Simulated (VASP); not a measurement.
Input of a VASP 6.6.1 run:

Contents of INCAR:

```
PREC = Accurate ; ENCUT = 520
EDIFF = 1E-6 ; ISMEAR = -1
SIGMA = 0.05 ; LREAL = F
LASPH = T ; NELM = 80
ALGO = Normal ; ISIF = 2
LWAVE = F ; LCHARG = F
GGA = RE ; NBANDS = 51
KPAR = 2
```

The input KPOINTS:

```
Automatic mesh
0
Gamma
  7 7 4
```

File POSCAR:

```
BaTiO3
1.0
   -3.9699899702     -0.0022814056     -0.0015284373
   -0.0000898098     -0.0291511457     -4.1894860245
    0.0016329106     -8.3512458868     -0.0562082597
Ba Ti O
2 2 6
Direct
   -0.0003591318      0.9830497797      0.4919801259
   -0.0003417220      0.9830494620     -0.0080195397
    0.4990106318      0.4657231341      0.2333423587
    0.4989324910      0.4657247811      0.7333422253
    0.5002996245      0.0295833748      0.2527195012
    0.5003180474      0.0295851442      0.7527196945
    0.5003277559      0.5059514141      0.5142139719
    0.5003376347      0.5059494490      0.0142149121
    1.0007100878      0.5156882750      0.2577442227
    0.0007645907      0.5156951860      0.7577425174
```

Potentials or basis: VASP PAW PBE potentials, release 64 (Ba_sv, Ti_sv, O).

Launch:

```bash
$ cat potpaw_PBE.64/Ba_sv/POTCAR potpaw_PBE.64/Ti_sv/POTCAR potpaw_PBE.64/O/POTCAR > POTCAR
$ mpirun -np 2 vasp_std > vasp.out
```

Q: What does it give for the pressure?

A: 1.3 GPa.

Q: Predict the largest force.

A: 0.085 eV/Å.

Q: What does it give for the band gap on the k mesh?

A: 2.60 eV.

Forces in eV/Å, atoms in the order of the input:
```
Ba  -0.001 -0.037 -0.039
Ba  -0.001 -0.037 -0.039
Ti  -0.002 -0.059 -0.061
Ti  -0.002 -0.059 -0.061
O    0.000  0.018  0.063
O    0.000  0.018  0.063
O    0.000  0.061  0.020
O    0.001  0.061  0.020
O    0.002  0.017  0.018
O    0.002  0.017  0.018
```

Caveat: the PAW data sets were made with another functional, which shifts forces and pressure a little; spin-orbit coupling is left out, which moves the levels of the heavy elements. A k mesh can miss the band edges.

Cost: the revPBE single point behind this (10 atoms in its input) needed 8.2 min on 2 MPI ranks of Intel Xeon Platinum 8259CL (Skylake/Cascade Lake). The host was shared with other jobs, which can slow a run.
